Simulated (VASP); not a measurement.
A run of VASP 6.6.1 is set up as follows.

The input INCAR:

```
PREC = Accurate
ENCUT = 600
EDIFF = 1E-7
ISMEAR = 0
SIGMA = 0.15
LREAL = F
LASPH = T
NELM = 120
ALGO = Normal
ISIF = 3
LWAVE = F
LCHARG = F
GGA = PE
IBRION = 2
NSW = 36
EDIFFG = -0.08
GGA_COMPAT = F
NELMIN = 4
```

The input KPOINTS:

```
regular mesh
0
Gamma
  3 3 2
```

File POSCAR:

```
Cd3N2
1.0
    4.2842134100      0.0000000000      0.0000000000
   -2.1421067000      3.7102376500      0.0000000000
    0.0000000000      0.0000000000      5.3138991400
Cd N
3 2
Direct
    0.6666666700      0.3333333300      0.2422697800
    0.6666666700      0.3333333300      0.7577302200
    0.0000000000      0.0000000000      0.5000000000
    0.0000000000      0.0000000000      0.0000000000
    0.3333333300      0.6666666700      0.5000000000
```

Potentials or basis: VASP PAW PBE potentials, release 64 (Cd, N).

Command:

```console
$ cat potpaw_PBE.64/Cd/POTCAR potpaw_PBE.64/N/POTCAR > POTCAR
$ mpirun -np 1 vasp_std > vasp.out
```

(1) Estimate the relaxed volume.

(2) Predict the space group after relaxing (to 0.1 Å).

## Answers

(1) 16.50 Å³/atom.

(2) P-6m2 (No. 187).

Caveat: the k points lie up to 0.65 Å⁻¹ apart in the final cell; a cell axis changed by over 15 % at a fixed basis, so the end point is rough.

The PBE cell relaxation behind this (5 atoms in its input) took 6.2 min (wall time) on one MPI rank of Intel Xeon 8481C. The host was shared with other jobs, which can slow a run.
